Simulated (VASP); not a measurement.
**MoH6: relaxation of cell and atoms with PBE**

Crystal: MoH6.

```xyz
7
Lattice="2.4262 -3.1183 0.0000 2.4262 3.1183 0.0000 -2.3321 0.0000 4.4659" Properties=species:S:1:pos:R:3 pbc="T T T"
H    -0.0070   -0.6377    3.6043
H     2.5273   -0.6377    0.8617
H     2.5273    0.6377    0.8617
H    -0.0070    0.6377    3.6043
H     1.2602    0.0000    2.2330
H     2.4262    0.0000    0.0000
Mo   -1.1661    0.0000    2.2330
```

The cell was generated, and may not be a known phase.

```
Program                : VASP 6.6.1
Task                   : relaxation of cell and atoms
Functional             : PBE
Potentials or basis    : VASP PAW PBE potentials, release 64 (H, Mo_sv)
Cutoff                 : 500 eV
k mesh                 : 3 × 3 × 3
Occupations            : gaussian, width 0.15 eV
Spin                   : no spin polarisation
Dipole correction      : no
Further INCAR settings : ALGO = Normal; EDIFF = 1e-07; IBRION = 2; EDIFFG = -0.08; NSW = 36; ISIF = 3
```

* Relaxed volume: 5.71 Å³/atom
* Relaxed cell: a = 3.083 Å, b = 3.083 Å, c = 5.941 Å, α = 118.91°, β = 118.91°, γ = 93.46°
* Space group after relaxing (to 0.1 Å): C2/m (No. 12)
* Energy gained by relaxing: 775.3 meV/atom
* Ionic steps: 35
* Pressure after relaxing: -0.5 GPa
* Largest force after relaxing: 0.070 eV/Å
* Band gap on the k mesh: zero (filled and empty bands touch)

Forces on the atoms (eV/Å):
```
H    0.030  0.062  0.016
H   -0.030  0.062 -0.016
H   -0.030 -0.062 -0.016
H    0.030 -0.062  0.016
H    0.000  0.000  0.000
H    0.000  0.000  0.000
Mo   0.000  0.000  0.000
```

Stress tensor (GPa, compression positive):
```
-0.19  0.00  1.45
 0.00 -2.11  0.00
 1.45  0.00  0.77
```

The path:
| step | energy change (eV) | largest force (eV/Å) | pressure (GPa) | volume (Å³) |
| --- | --- | --- | --- | --- |
| 1 | 0.0000 | 1.4171 | -11.88 | 67.58 |
| 2 | -1.1873 | 1.0176 | -9.17 | 60.72 |
| 3 | -1.8851 | 1.7838 | -1.39 | 54.09 |
| 4 | -1.9446 | 2.5241 | 4.43 | 51.26 |
| 5 | -2.5230 | 2.3421 | 4.41 | 48.95 |
| 6 | -3.2522 | 1.7089 | 14.00 | 41.89 |
| 7 | -3.2816 | 1.8076 | 11.60 | 42.80 |
| 8 | -3.6190 | 0.9877 | 1.91 | 44.35 |
| 9 | -3.7301 | 0.4163 | -6.35 | 46.06 |
| 10 | -3.8214 | 0.4456 | -6.02 | 45.34 |
| 11 | -4.0603 | 0.5535 | -4.31 | 43.18 |
| 12 | -4.3015 | 0.8372 | 3.24 | 38.86 |
| 13 | -4.4425 | 0.7605 | 1.70 | 38.58 |
| 14 | -4.7822 | 0.5991 | -0.82 | 37.71 |
| 15 | -4.4907 | 0.9160 | 11.98 | 35.80 |
| 16 | -4.8635 | 0.5843 | -0.04 | 37.23 |
| 17 | -4.8761 | 0.5698 | 1.19 | 36.91 |
| 18 | -4.9969 | 0.3933 | 4.33 | 36.75 |
| 19 | -5.0024 | 0.3844 | 5.44 | 36.69 |
| 20 | -5.1829 | 0.2339 | 0.19 | 38.07 |
| 21 | -5.2142 | 0.3235 | -2.85 | 39.08 |
| 22 | -5.2148 | 0.3046 | -2.46 | 38.93 |
| 23 | -5.2637 | 0.2728 | 0.99 | 38.50 |
| 24 | -5.2742 | 0.3171 | 3.64 | 38.18 |
| 25 | -5.3144 | 0.2397 | 1.73 | 38.81 |
| 26 | -5.3413 | 0.1987 | -2.82 | 40.66 |
| 27 | -5.3463 | 0.1751 | -1.67 | 40.15 |
| 28 | -5.3702 | 0.1649 | -0.81 | 40.00 |
| 29 | -5.4045 | 0.1731 | 1.36 | 39.57 |
| 30 | -5.3624 | 0.3197 | 6.15 | 38.51 |
| 31 | -5.4028 | 0.2418 | 3.15 | 39.28 |
| 32 | -5.4173 | 0.1449 | 1.08 | 39.67 |
| 33 | -5.4211 | 0.0694 | -0.95 | 40.06 |
| 34 | -5.4212 | 0.0774 | -0.63 | 40.00 |
| 35 | -5.4274 | 0.0703 | -0.51 | 39.96 |

Final structure:
```
H Mo
1.0
     2.04460   -2.24454   -0.53340
     2.04460    2.24454   -0.53340
    -2.99084    0.00000    5.13369
H Mo
6 1
Cartesian
  -0.2670 -1.1909 3.3387
  1.3654 -1.1909 0.7282
  1.3654 1.1909 0.7282
  -0.2670 1.1909 3.3387
  0.5492 0.0000 2.0334
  2.0446 0.0000 -0.5334
  -1.4954 0.0000 2.5668
```

Levels at points of the mesh, in eV from the Fermi level:
```tsv
k point	band 8	band 9	band 10	band 11	band 12	band 13
(0.00, 0.00, 0.00)	-3.88	0.02	0.07	1.16	2.01	4.61
```

It took 6.2 min on 1 thread of Intel Xeon 8481C, on a shared host, peak memory 0.2 GiB.

Caveat: the k points lie up to 0.68 Å⁻¹ apart in the final cell; the volume moved by over 15 % at a fixed basis, so the end points are rough; the relaxation stopped at a loose force limit of 0.08 eV/Å, so its end isn't a converged minimum.
